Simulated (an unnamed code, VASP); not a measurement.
Two plane-wave programs on Co

INCAR

```
ALGO = Normal
DIPOL = 0.5 0.5 0.500
EDIFF = 1E-6
ENCUT = 520
GGA = PS
GGA_COMPAT = F
IDIPOL = 3
ISIF = 2
ISMEAR = 0
ISPIN = 2
LASPH = T
LCHARG = F
LDIPOL = T
LMAXMIX = 4
LORBIT = 11
LREAL = F
LWAVE = F
MAGMOM = 1.8 1.8 1.8 1.8 1.8
NBANDS = 34
NELM = 200
NELMDL = -8
PREC = Accurate
SIGMA = 0.01
```

KPOINTS

```
k-points
0
Gamma
  15 15 1
```

Contents of POSCAR:

```
Co
1.0
    2.4564222521      0.0000000000      0.0000000000
   -1.2282111260      2.1273240727      0.0000000000
    0.0000000000      0.0000000000     22.9388271283
Co
5
Direct
    0.3333333333      0.6666666667      0.3269565596
    0.6666666667      0.3333333333      0.4134782798
    0.3333333333      0.6666666667      0.5000000000
    0.6666666667      0.3333333333      0.5865217202
    0.3333333333      0.6666666667      0.6730434404
```

Input for the unnamed code:

```yaml
crystal:
  lattice:
    - [2.4564222521, 0.0, 0.0]
    - [-1.228211126, 2.1273240727, 0.0]
    - [0.0, 0.0, 22.9388271283]
  atoms:
    - { symbol: Co, position: [0.3333333333, 0.6666666667, 0.3269565596], spin: 1.8 }
    - { symbol: Co, position: [0.6666666667, 0.3333333333, 0.4134782798], spin: 1.8 }
    - { symbol: Co, position: [0.3333333333, 0.6666666667, 0.5], spin: 1.8 }
    - { symbol: Co, position: [0.6666666667, 0.3333333333, 0.5865217202], spin: 1.8 }
    - { symbol: Co, position: [0.3333333333, 0.6666666667, 0.6730434404], spin: 1.8 }
basis:
  ecutwfc: 420
kpoints:
  mp_grid: { grid: [15, 15, 1] }
hamiltonian:
  xc: pbesol
scf:
  occupations: { method: gaussian, width: 0.01 }
  max_iter: 98
output:
  forces: true
  stress: true
  eigenvalues: true
  populations: true
magnetization:
  spin_polarized: true
efield:
  axis: 3
  dipole_correction: true
  ramp_width: 0.04
```

Alike in both runs: task single point; functional PBEsol; k mesh 15 × 15 × 1; occupations gaussian, width 0.01 eV; collinear spin.

```csv
,VASP,unnamed code
version,VASP 6.6.1,unnamed code
potentials or method,"VASP PAW PBE potentials, release 64 (Co)","scalar-relativistic, plane waves, PAW"
plane-wave cutoff (eV),520,420
valence electrons in the cell,45,85
```

|  | VASP | unnamed code | unnamed code less VASP |
| --- | --- | --- | --- |
| gap on the k mesh at the Fermi level (eV) | none | none | - |
| rms of the force components (eV/Å) | 0.195 | 0.188 | -0.0071 |
| net moment per atom (μB) | 1.68 | 1.68 | +0.002 |
| size of the moment on the site where the two differ most (μB) | 1.66 | 1.71 | +0.056 |

VASP's potentials were made for PBE, not for PBEsol. Site moments also hang on the region over which each program counts them. Atom by atom the forces differ by 0.012 eV/Å (rms over components). A gap of «none» marks a metal or a gap that the smearing closes. VASP's potentials hold 45 valence electrons a cell and the unnamed code's 85, so a difference there can come from the potentials and not from the codes.

Run times:

- unnamed code: 55 s of wall time on 1 thread of an Intel Xeon Platinum 8488C (Sapphire Rapids), started by `dft run input.yaml --threads 1 --pin off --max-ram 2560MiB --backend cpu --events-out ev --progress --plain --runs-dir out`.

Each run was timed once on a host shared with other jobs, which can slow it. A run may also have computed things that aren't shown. The unnamed code was a development build.
